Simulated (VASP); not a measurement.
# BiMo3 (P6/mmm) in VASP: single point with PBE

Aim: the single point of BiMo3 with PBE.

Everything below comes from runs of VASP 6.6.1. Logs are shortened: lines on timing, memory, paths and dates and some standing lists are left out, and cuts for length are marked.

## Step 1: The cell of the first run

The structure is hexagonal, space group P6/mmm (No. 191). Conventional cell: a = 4.589 Å, b = 4.589 Å, c = 5.380 Å, α = 90.00°, β = 90.00°, γ = 120.00°. Within 3.5 Å of Bi (site symmetry 6/mmm) lie 2 Mo at 2.69 Å. Mo (site symmetry -6m2) has 6 Mo at 2.65 Å within 3.5 Å. Within 3.5 Å of Mo (site symmetry 6/mmm) lie 6 Mo at 2.65 Å and 2 Bi at 2.69 Å.

The cell was generated, and may not be a known phase.

## Step 2: Single point, PBE

INCAR

```
  PREC = Accurate
  ENCUT = 500
  EDIFF = 1E-6
  ISMEAR = 0
  SIGMA = 0.2
  LREAL = F
  LASPH = T
  NELM = 120
  ALGO = Normal
  ISIF = 2
  LWAVE = F
  LCHARG = T
  GGA = PE
  LELF = T
  LVHAR = T
  NBANDS = 36
  GGA_COMPAT = F
```

KPOINTS

```
regular mesh
0
Gamma
  6 6 3
```

POSCAR

```
BiMo3
1.0
    4.5889958662      0.0000000032      0.0000000000
   -2.2944979359      3.9741869964      0.0000000000
    0.0000000000      0.0000000000      5.3800697741
Bi Mo
1 3
Direct
    0.0000000000      0.0000000000      0.5000000000
    0.3333333333      0.6666666667      0.0000000000
    0.6666666667      0.3333333333      0.0000000000
    0.0000000000      0.0000000000      0.0000000000
```

Potentials or basis: VASP PAW PBE potentials, release 64 (Bi_d, Mo_sv).

The run is started by

```
$ cat potpaw_PBE.64/Bi_d/POTCAR potpaw_PBE.64/Mo_sv/POTCAR > POTCAR
$ mpirun -np 1 vasp_std > vasp.out
```

OUTCAR:

```text
PREC = Accurate
   ENCUT = 500
   EDIFF = 1E-6
   ISMEAR = 0
   LREAL = F
   LASPH = T
   NELM = 120
   ISIF = 2
   GGA = PE

 ion  position               nearest neighbor table
   1  0.000  0.000  0.500-   4 2.69   4 2.69
   2  0.333  0.667  0.000-   3 2.65   3 2.65   4 2.65   4 2.65   4 2.65   3 2.65
   3  0.667  0.333  0.000-   2 2.65   2 2.65   4 2.65   4 2.65   4 2.65   2 2.65
   4  0.000  0.000  0.000-   2 2.65   3 2.65   3 2.65   2 2.65   3 2.65   2 2.65   1 2.69   1 2.69

  LATTYP: Found a hexagonal cell.
 ALAT       =     4.5889958662
 C/A-ratio  =     1.1723849685

  Lattice vectors:

 A1 = (   4.5889958662,   0.0000000032,   0.0000000000)
 A2 = (  -2.2944979359,   3.9741869964,   0.0000000000)
 A3 = (   0.0000000000,   0.0000000000,   5.3800697741)

Analysis of symmetry for initial positions (statically):
=====================================================================
 Subroutine PRICEL returns:
 Original cell was already a primitive cell.

 Routine SETGRP: Setting up the symmetry group for a
 hexagonal supercell.

 Subroutine GETGRP returns: Found 24 space group operations
 (whereof 24 operations were pure point group operations)
 out of a pool of 24 trial point group operations.

The static configuration has the point symmetry D_6h.

Analysis of symmetry for dynamics (positions and initial velocities):
=====================================================================
 Subroutine PRICEL returns:
 Original cell was already a primitive cell.

 Routine SETGRP: Setting up the symmetry group for a
 hexagonal supercell.

 Subroutine GETGRP returns: Found 24 space group operations
 (whereof 24 operations were pure point group operations)
 out of a pool of 24 trial point group operations.

The dynamic configuration has the point symmetry D_6h.

 Subroutine INISYM returns: Found 24 space group operations
 (whereof 24 operations are pure point group operations),
 and found     1 'primitive' translations

----------------------------------------------------------------------------------------

                                     Primitive cell

  volume of cell :      98.1192

  direct lattice vectors                    reciprocal lattice vectors
     4.588995866  0.000000003  0.000000000     0.217912595  0.125811896  0.000000000
    -2.294497936  3.974186996  0.000000000    -0.000000000  0.251623791  0.000000000
     0.000000000  0.000000000  5.380069774     0.000000000  0.000000000  0.185871195

  length of vectors
     4.588995866  4.588995866  5.380069774     0.251623791  0.251623791  0.185871195

  position of ions in fractional coordinates (direct lattice)
     0.000000000  0.000000000  0.500000000
     0.333333333  0.666666667  0.000000000
     0.666666667  0.333333333  0.000000000
     0.000000000  0.000000000  0.000000000

  ion indices of the primitive-cell ions
   primitive index   ion index
                 1           1
                 2           2
                 3           3
                 4           4

----------------------------------------------------------------------------------------

 KPOINTS: regular mesh

Automatic generation of k-mesh.
 Grid dimensions read from file:
 generate k-points for:    6    6    3

 Generating k-lattice:

  Cartesian coordinates                     Fractional coordinates (reciprocal lattice)
     0.036318766  0.020968649  0.000000000     0.166666667  0.000000000  0.000000000
    -0.000000000  0.041937299  0.000000000     0.000000000  0.166666667  0.000000000
     0.000000000  0.000000000  0.061957065     0.000000000  0.000000000  0.333333333

  Length of vectors
     0.041937299  0.041937299  0.061957065

  Shift w.r.t. Gamma in fractional coordinates (k-lattice)
     0.000000000  0.000000000  0.000000000

 Subroutine IBZKPT returns following result:
 ===========================================

 Found     14 irreducible k-points:

 Following reciprocal coordinates:
            Coordinates               Weight
  0.000000  0.000000  0.000000      1.000000
  0.166667  0.000000  0.000000      6.000000
  0.333333  0.000000  0.000000      6.000000
  0.500000  0.000000  0.000000      3.000000
  0.166667  0.166667  0.000000      6.000000
  0.333333  0.166667  0.000000     12.000000
  0.333333  0.333333  0.000000      2.000000
  0.000000  0.000000  0.333333      2.000000
  0.166667  0.000000  0.333333     12.000000
  0.333333  0.000000  0.333333     12.000000
  0.500000  0.000000  0.333333      6.000000
  0.166667  0.166667  0.333333     12.000000
  0.333333  0.166667  0.333333     24.000000
  0.333333  0.333333  0.333333      4.000000
   k-points           NKPTS =     14   k-points in BZ     NKDIM =     14   number of bands    NBANDS=     36
   number of dos      NEDOS =    301   number of ions     NIONS =      4
   total plane-waves  NPLWV =  51840
   dimension x,y,z NGX =    36 NGY =   36 NGZ =   40
   dimension x,y,z NGXF=    72 NGYF=   72 NGZF=   80
   ions per type =               1   3
   NGX,Y,Z   is equivalent  to a cutoff of  13.04, 13.04, 12.36 a.u.
   NGXF,Y,Z  is equivalent  to a cutoff of  26.08, 26.08, 24.72 a.u.
 SYSTEM =  unknown system
   PREC   = accura    normal or accurate (medium, high low for compatibility)
   ISTART =      0    job   : 0-new  1-cont  2-samecut
   ICHARG =      2    charge: 1-file 2-atom 10-const
   ISPIN  =      1    spin polarized calculation?
   LNONCOLLINEAR =      F non collinear calculations
   LSORBIT =      F    spin-orbit coupling
   LASPH  =      T    aspherical Exc in radial PAW
   ENCUT  =  500.0 eV  36.75 Ry    6.06 a.u.   8.37  8.37  9.81*2*pi/ulx,y,z
   NELM   =    120;   NELMIN=  2; NELMDL= -5     # of ELM steps
   EDIFF  = 0.1E-05   stopping-criterion for ELM
   LREAL  =      F    real-space projection
   EDIFFG = 0.1E-04   stopping-criterion for IOM
   NSW    =      0    number of steps for IOM
   IBRION =     -1    ionic relax: 0-MD 1-quasi-New 2-CG
   NFREE  =      0    steps in history (QN), initial steepest desc. (CG)
   ISIF   =      2    stress and relaxation
   ISYM   =      2    0-nonsym 1-usesym 2-fastsym
   POTIM  = 0.5000    time-step for ionic-motion
   TEBEG  =    0.0;   TEEND  =   0.0 temperature during run
   PSTRESS=    0.0 pullay stress
   NELECT =      57.0000    total number of electrons
   NUPDOWN=      -1.0000    fix difference up-down
   EMIN   =  10.00;   EMAX   =-10.00  energy-range for DOS
   EFERMI =   0.00;   METHOD = LEGACY
   ISMEAR =     0;   SIGMA  =   0.20  broadening in eV -4-tet -1-fermi 0-gaus
   EFERMI_NEDOS =   21; number of points for ismear=-14 and -15
   IALGO  =     38    algorithm
   IMIX   =      4    mixing-type and parameters
     AMIX     =   0.40;   BMIX     =  1.00
     AMIX_MAG =   1.60;   BMIX_MAG =  1.00
  volume/ion in A,a.u.               =      24.53       165.54
  Fermi-wavevector in a.u.,A,eV,Ry     =   1.365993  2.581353 25.387615  1.865937
  Thomas-Fermi vector in A             =   2.492173
   LORBIT       =      0    0 simple, 1 ext, 2 COOP (PROOUT), +10 PAW based schemes
   GGA     = PE    functional components
   LHFCALC =     F    Hartree Fock is set to
   AEXX    =    0.0000 exact exchange contribution
   IVDW    =     0    specifies the selected vdW correction
   LEPSILON=     F    determine dielectric tensor
   LRPA    =     F    only Hartree local field effects (RPA)
 non-spin polarized calculation
 Gauss-broadening in eV      SIGMA  =   0.20
  energy-cutoff  :      500.00
  volume of cell :       98.12
 maximum number of plane-waves:      2501
 NGX is ok and might be reduce to    36

 number of electron      57.0000002 magnetization

 Free energy of the ion-electron system (eV)
  ---------------------------------------------------
  ext. energy  EPLUGINS =         0.00000000
  ---------------------------------------------------
  free energy    TOTEN  =       -31.49632079 eV

  energy without entropy =      -31.41201930  energy(sigma->0) =      -31.45417004

 E-fermi :   7.7011     XC(G=0): -10.7161

 val. band max:        7.6274848789   @ k =   0.3333   0.1667   0.3333
 cond. band min:       7.7431054064   @ k =   0.3333   0.0000   0.0000
 fundamental gap:      0.1156205275
 Fermi energy:         7.7011324261

 k-point     1 :       0.0000    0.0000    0.0000
  band No.  band energies     occupation
      1     -53.3755      2.00000
      2     -53.0585      2.00000
      3     -52.9593      2.00000
      4     -27.6627      2.00000
      5     -27.6627      2.00000
      6     -27.6227      2.00000
[... 28 lines left out ...]
     35       9.0927      0.00000
     36      10.4155      0.00000

 k-point     2 :       0.1667    0.0000    0.0000
  band No.  band energies     occupation
      1     -53.3497      2.00000
      2     -53.0727      2.00000
      3     -52.9724      2.00000
      4     -27.8940      2.00000
      5     -27.8189      2.00000
      6     -27.5982      2.00000
[... 28 lines left out ...]
     35       9.6017      0.00000
     36       9.9381      0.00000

 k-point     3 :       0.3333    0.0000    0.0000
  band No.  band energies     occupation
      1     -53.2821      2.00000
      2     -53.1138      2.00000
      3     -53.0019      2.00000
      4     -28.0726      2.00000
      5     -27.7495      2.00000
      6     -27.5327      2.00000
[... 28 lines left out ...]
     35       9.8818      0.00000
     36      10.0757      0.00000

 k-point     4 :       0.5000    0.0000    0.0000
  band No.  band energies     occupation
      1     -53.2172      2.00000
      2     -53.1643      2.00000
      3     -53.0177      2.00000
      4     -28.1357      2.00000
      5     -27.4634      2.00000
      6     -27.4527      2.00000
[... 28 lines left out ...]
     35       9.8781      0.00000
     36      10.9967      0.00000

 k-point     5 :       0.1667    0.1667    0.0000
  band No.  band energies     occupation
      1     -53.3029      2.00000
      2     -53.0984      2.00000
      3     -52.9957      2.00000
      4     -27.9298      2.00000
      5     -27.9152      2.00000
      6     -27.5533      2.00000
[... 28 lines left out ...]
     35       9.8498      0.00000
     36      10.0999      0.00000

 k-point     6 :       0.3333    0.1667    0.0000
  band No.  band energies     occupation
      1     -53.2302      2.00000
      2     -53.1441      2.00000
      3     -53.0249      2.00000
      4     -28.0143      2.00000
      5     -27.7155      2.00000
      6     -27.4789      2.00000
[... 28 lines left out ...]
     35       9.7780      0.00000
     36      10.3215      0.00000

 k-point     7 :       0.3333    0.3333    0.0000
  band No.  band energies     occupation
      1     -53.1778      2.00000
      2     -53.1778      2.00000
      3     -53.0444      2.00000
      4     -27.7595      2.00000
      5     -27.7044      2.00000
      6     -27.7044      2.00000
[... 28 lines left out ...]
     35      10.9474      0.00000
     36      10.9690      0.00000

 k-point     8 :       0.0000    0.0000    0.3333
  band No.  band energies     occupation
      1     -53.3755      2.00000
      2     -53.0585      2.00000
      3     -52.9591      2.00000
      4     -27.6627      2.00000
      5     -27.6627      2.00000
      6     -27.6288      2.00000
[... 28 lines left out ...]
     35       9.8253      0.00000
     36      10.4416      0.00000

 k-point     9 :       0.1667    0.0000    0.3333
  band No.  band energies     occupation
      1     -53.3496      2.00000
      2     -53.0727      2.00000
      3     -52.9722      2.00000
      4     -27.8942      2.00000
      5     -27.8190      2.00000
      6     -27.6043      2.00000
[... 28 lines left out ...]
     35       9.7123      0.00000
     36      10.3197      0.00000

 k-point    10 :       0.3333    0.0000    0.3333
  band No.  band energies     occupation
      1     -53.2820      2.00000
      2     -53.1138      2.00000
      3     -53.0017      2.00000
      4     -28.0728      2.00000
      5     -27.7496      2.00000
      6     -27.5389      2.00000
[... 28 lines left out ...]
     35       9.8552      0.00000
     36      10.4671      0.00000

 k-point    11 :       0.5000    0.0000    0.3333
  band No.  band energies     occupation
      1     -53.2173      2.00000
      2     -53.1642      2.00000
      3     -53.0175      2.00000
      4     -28.1359      2.00000
      5     -27.4641      2.00000
      6     -27.4633      2.00000
[... 28 lines left out ...]
     35      10.7606      0.00000
     36      10.7890      0.00000

 k-point    12 :       0.1667    0.1667    0.3333
  band No.  band energies     occupation
      1     -53.3029      2.00000
      2     -53.0984      2.00000
      3     -52.9955      2.00000
      4     -27.9299      2.00000
      5     -27.9154      2.00000
      6     -27.5594      2.00000
[... 28 lines left out ...]
     35       9.5570      0.00000
     36      10.1258      0.00000

 k-point    13 :       0.3333    0.1667    0.3333
  band No.  band energies     occupation
      1     -53.2302      2.00000
      2     -53.1441      2.00000
      3     -53.0247      2.00000
      4     -28.0145      2.00000
      5     -27.7156      2.00000
      6     -27.4859      2.00000
[... 28 lines left out ...]
     35       9.7125      0.00000
     36      10.3238      0.00000

 k-point    14 :       0.3333    0.3333    0.3333
  band No.  band energies     occupation
      1     -53.1778      2.00000
      2     -53.1778      2.00000
      3     -53.0442      2.00000
      4     -27.7594      2.00000
      5     -27.7046      2.00000
      6     -27.7046      2.00000
[... 28 lines left out ...]
     35       9.5561      0.00000
     36      10.9636      0.00000

------------------------ aborting loop because EDIFF is reached ----------------------------------------

  FORCE on cell =-STRESS in cart. coord.  units (eV):
  Direction    XX          YY          ZZ          XY          YZ          ZX
  --------------------------------------------------------------------------------------
  -------------------------------------------------------------------------------------
  Total        0.3356791      0.3356791      0.0438626     -0.0000000      0.0000000     -0.0000000
  in kB        5.4812682      5.4812682      0.7162277     -0.0000000      0.0000000     -0.0000000
  external PRESSURE =       3.8929214 kB  Pullay stress =       0.0000000 kB

 VOLUME and BASIS-vectors are now :
 -----------------------------------------------------------------------------
  energy-cutoff  :      500.00
  volume of cell :       98.12
      direct lattice vectors                 reciprocal lattice vectors
     4.588995866  0.000000003  0.000000000     0.217912595  0.125811896  0.000000000
    -2.294497936  3.974186996  0.000000000    -0.000000000  0.251623791  0.000000000
     0.000000000  0.000000000  5.380069774     0.000000000  0.000000000  0.185871195

 POSITION                                       TOTAL-FORCE (eV/Angst)
 -----------------------------------------------------------------------------------
      0.00000      0.00000      2.69003        -0.000000      0.000000      0.000000
     -0.00000      2.64946      0.00000        -0.000000      0.000000      0.000000
      2.29450      1.32473      0.00000         0.000000     -0.000000      0.000000
      0.00000      0.00000      0.00000         0.000000      0.000000      0.000000
 -----------------------------------------------------------------------------------
    total drift:                                0.000000      0.000000      0.000000

  FREE ENERGIE OF THE ION-ELECTRON SYSTEM (eV)
  ---------------------------------------------------
  free  energy   TOTEN  =       -31.4963207925 eV

  energy  without entropy=      -31.4120192953  energy(sigma->0) =      -31.45417004
```

Run time: 48 s. Hardware: 1 thread of Intel Xeon 8481C, shared host; peak memory 0.23 GiB.

What came out:

| Quantity | Value |
| --- | --- |
| Free energy | -31.4963 eV |
| Pressure | 0.4 GPa |
| Band gap on the k mesh | zero (an odd number of electrons rules out a gap without spin polarisation) |

Caveat: the k points lie up to 0.39 Å⁻¹ apart, too coarse for converged energies and pressures of a metal; spin-orbit coupling is left out, which moves the levels of the heavy elements.

The gap in the log of VASP goes by the Fermi energy; the results here count the filled bands.